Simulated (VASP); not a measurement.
# P (Pm-3m) in VASP: further runs, part 2 of 2

VASP 6.6.1.

## (4) Relaxation of cell and atoms, LDA, target pressure 12.5 GPa, at which the enthalpy is minimised

This run uses another cell than the first one, of 12.97 Å³/atom.

INCAR

```
PREC     = Accurate       # precision mode
ENCUT    = 500            # plane-wave cutoff, eV
EDIFF    = 1E-7           # SCF threshold, eV
ISMEAR   = 0              # smearing method
SIGMA    = 0.1            # smearing width, eV
LREAL    = False          # projectors in reciprocal space
LASPH    = True           # aspherical terms in the spheres
NELM     = 120            # most SCF steps
ALGO     = Normal         # electronic algorithm
ISIF     = 3              # what is computed and relaxed
LWAVE    = False          # write WAVECAR
LCHARG   = False          # write CHGCAR
GGA      = CA             # functional
IBRION   = 2              # ionic algorithm
NSW      = 100            # ionic steps
EDIFFG   = -0.002         # ionic threshold
PSTRESS  = 125.0        
GGA_COMPAT= False        
NELMIN   = 4
```

KPOINTS

```
regular mesh
0
Gamma
  18 18 18
```

POSCAR

```
P
1.0
    2.3494990955      0.0000000000      0.0000000000
    0.0000000000      2.3494990955      0.0000000000
    0.0000000000      0.0000000000      2.3494990955
P
1
Direct
    0.0000000000      0.0000000000      0.0000000000
```

Potentials or basis: VASP PAW LDA potentials, release 64 (P).

Command:

```bash
cat potpaw_LDA.64/P/POTCAR > POTCAR
mpirun -np 1 vasp_std > vasp.out
```

OUTCAR:

```text
PREC = Accurate
   ENCUT = 500
   EDIFF = 1E-7
   ISMEAR = 0
   LREAL = False
   LASPH = True
   NELM = 120
   ISIF = 3
   GGA = CA
   IBRION = 2
   NSW = 100
   EDIFFG = -0.002
   PSTRESS = 125.0
   NELMIN = 4

 ion  position               nearest neighbor table
   1  0.000  0.000  0.000-

  LATTYP: Found a simple cubic cell.
 ALAT       =     2.3494990955

  Lattice vectors:

 A1 = (   2.3494990955,   0.0000000000,   0.0000000000)
 A2 = (   0.0000000000,   2.3494990955,   0.0000000000)
 A3 = (   0.0000000000,   0.0000000000,   2.3494990955)

Analysis of symmetry for initial positions (statically):
=====================================================================
 Subroutine PRICEL returns:
 Original cell was already a primitive cell.
[... 250 lines left out ...]
  free energy    TOTEN  =        -6.00398718 eV

  energy without entropy =       -6.00247115  energy(sigma->0) =       -6.00322917

 E-fermi :  11.3105     XC(G=0): -11.9128

 val. band max:       11.2896728316   @ k =   0.4444   0.2778   0.1667
 cond. band min:      11.3129450606   @ k =   0.1667   0.1111   0.1111
 fundamental gap:      0.0232722291
 Fermi energy:        11.3104688140

 k-point     1 :       0.0000    0.0000    0.0000
  band No.  band energies     occupation
      1      -6.3404      2.00000
      2      17.0375      0.00000
      3      17.0375      0.00000
      4      17.0375      0.00000
      5      18.0704      0.00000
      6      18.0704      0.00000
[... 199 lines left out ...]
 k-point    24 :       0.3333    0.1111    0.0000
  band No.  band energies     occupation
      1      -3.3253      2.00000
      2       5.4666      2.00000
      3      15.4788      0.00000
      4      19.3318      0.00000
      5      22.4100      0.00000
      6      25.3920      0.00000

 [... further k-points ...]

------------------------ aborting loop because EDIFF is reached ----------------------------------------

  FORCE on cell =-STRESS in cart. coord.  units (eV):
  Direction    XX          YY          ZZ          XY          YZ          ZX
  --------------------------------------------------------------------------------------
  -------------------------------------------------------------------------------------
  Total        1.0067801      1.0067801      1.0067801     -0.0000000     -0.0000000     -0.0000000
  in kB      124.9733844    124.9733844    124.9733844     -0.0000000     -0.0000000     -0.0000000
  external PRESSURE =      -0.0266156 kB  Pullay stress =     125.0000000 kB
[... 20 lines left out ...]
  energy  without entropy=       -6.0024711472  energy(sigma->0) =       -6.00322917

  enthalpy is  TOTEN    =        -4.9969926628 eV   P V=        1.0069945215

 reached required accuracy - stopping structural energy minimisation
```

OSZICAR:

```text
N       E                     dE             d eps       ncg     rms          rms(c)
DAV:   1     0.214854779354E+01    0.21485E+01   -0.21202E+03  2772   0.588E+02
DAV:   2    -0.591118537203E+01   -0.80597E+01   -0.76028E+01  3768   0.694E+01
DAV:   3    -0.603118144567E+01   -0.12000E+00   -0.11919E+00  3180   0.931E+00
[... 19 lines left out ...]
DAV:   2    -0.600404220582E+01    0.12205E-03   -0.98337E-05  2952   0.908E-02    0.597E-02
DAV:   3    -0.600398758661E+01    0.54619E-04   -0.11031E-04  3066   0.700E-02    0.165E-02
DAV:   4    -0.600398745179E+01    0.13482E-06   -0.35227E-07  3342   0.659E-03    0.133E-02
DAV:   5    -0.600398718540E+01    0.26639E-06   -0.45626E-08  2028   0.207E-03    0.190E-03
DAV:   6    -0.600398718425E+01    0.11514E-08   -0.12133E-09  1530   0.431E-04
   3 F= -.49969927E+01 E0= -.49962346E+01  d E =-.175235E-03
```

CONTCAR:

```text
P
   1.00000000000000
     2.3457184966212861   -0.0000000000000000    0.0000000000000000
     0.0000000000000000    2.3457184966212861    0.0000000000000000
    -0.0000000000000000   -0.0000000000000000    2.3457184966212861
  P
     1
Direct
     0.0000000000000000    0.0000000000000000    0.0000000000000000

  0.00000000E+00  0.00000000E+00  0.00000000E+00
```

It took 23 s on 1 thread of Intel Xeon 8481C, shared host; peak memory 0.12 GiB.

Results:

| Item | Value |
| --- | --- |
| Free energy | -6.0040 eV |
| Relaxed volume | 12.91 Å³/atom |
| Relaxed cell | a = 2.346 Å, b = 2.346 Å, c = 2.346 Å, α = 90.00°, β = 90.00°, γ = 90.00° |
| Space group after relaxing (to 0.1 Å) | Pm-3m (No. 221) |
| Energy change on relaxing (the run minimises the enthalpy) | +4.7 meV/atom |
| Ionic steps | 3 |
| Pressure after relaxing | 12.5 GPa |
| Band gap on the k mesh | zero (an odd number of electrons rules out a gap without spin polarisation) |

Step by step:
```
step  energy change (eV)  largest force (eV/Å)  pressure (GPa)  volume (Å³)
   1              0.0000                0.0000           11.61        12.97
   2              0.0106                0.0000           13.55        12.83
   3              0.0047                0.0000           12.50        12.91
```

Final structure:
```xyz
1
Lattice="2.3457 0.0000 0.0000 0.0000 2.3457 0.0000 0.0000 0.0000 2.3457" Properties=species:S:1:pos:R:3 pbc="T T T"
P     0.0000    0.0000    0.0000
```

Caveat: the cell is relaxed towards a set pressure, so the run minimises the enthalpy, not the energy; an odd number of electrons without spin polarisation forces a metal; a magnetic or distorted state may lie lower.

## (5) Overview

| task | cell | gap on the mesh (eV) | pressure (GPa) |
| --- | --- | --- | --- |
| single point | a = 2.322 Å, 1 atom | none | 18.5 |
| relaxation of cell and atoms | relaxed to 1e-06 GPa from a = 2.393 Å, 1 atom | none | 0.0 |
| relaxation of cell and atoms | relaxed to 12.5 GPa from a = 2.349 Å, 1 atom | none | 12.5 |

Alike in all rows: level LDA; potentials or basis VASP PAW LDA potentials, release 64 (P); no spin polarisation; k mesh 18 × 18 × 18; cutoff (eV) 500; smearing gaussian 0.1 eV.

Caveats: an odd number of electrons without spin polarisation forces a metal; a magnetic or distorted state may lie lower; the cell is relaxed towards a set pressure, so the run minimises the enthalpy, not the energy (at least some runs); the cell stands under pressure (at least some runs).

Absolute energies hang on the potentials; compare differences alone.

The gap in the log of VASP goes by the Fermi energy; the results here count the filled bands.